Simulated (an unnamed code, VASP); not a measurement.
Al3Cu2 in VASP and in the unnamed code

```
CELL_PARAMETERS angstrom
-2.04929 -3.54948 0.00000
2.04929 -3.54948 0.00000
0.00000 -1.18340 9.96420
ATOMIC_POSITIONS crystal
Al 0.87497 0.87497 0.75000
Al 0.95832 0.95832 0.25000
Al 0.51234 0.51234 0.92575
Al 0.59569 0.59569 0.42575
Al 0.32096 0.32096 0.07425
Al 0.23761 0.23761 0.57425
Cu 0.63814 0.63814 0.17114
Cu 0.55479 0.55479 0.67114
Cu 0.19516 0.19516 0.82886
Cu 0.27851 0.27851 0.32886
```

Alike in both runs: task single point; functional PBEsol; k mesh 13 × 13 × 5; occupations gaussian, width 0.15 eV; no spin polarisation.

```csv
,VASP,unnamed code
version,VASP 6.6.1,unnamed code
potentials or method,"VASP PAW PBE potentials, release 64 (Al, Cu)","scalar-relativistic, plane waves, PAW"
plane-wave cutoff (eV),520,420
valence electrons in the cell,62,94
```

|  | VASP | unnamed code | unnamed code less VASP |
| --- | --- | --- | --- |
| gap on the k mesh at the Fermi level (eV) | none | none | - |
| pressure (GPa) | 7.7 | 7.4 | -0.35 |
| traceless stress, the component that is largest in VASP (GPa) | 12.87 | 12.84 | -0.029 |
| rms of the force components (eV/Å) | 2.912 | 2.905 | -0.0069 |

VASP's potentials were made for PBE, not for PBEsol. Atom by atom the forces differ by 0.009 eV/Å (rms over components). A gap of «none» marks a metal or a gap that the smearing closes. VASP's potentials hold 62 valence electrons a cell and the unnamed code's 94, so a difference there can come from the potentials and not from the codes.

How long it took:

- unnamed code: 30 s of wall time on 2 threads of an Intel Xeon 6975P-C (Granite Rapids), started by `dft run input.yaml --threads 2 --pin off --max-ram 5120MiB --backend cpu --events-out ev --progress --plain --runs-dir out`.

Each run was timed once on a shared host, so it is rough. A time includes anything else that the run computed. The unnamed code was a development build.
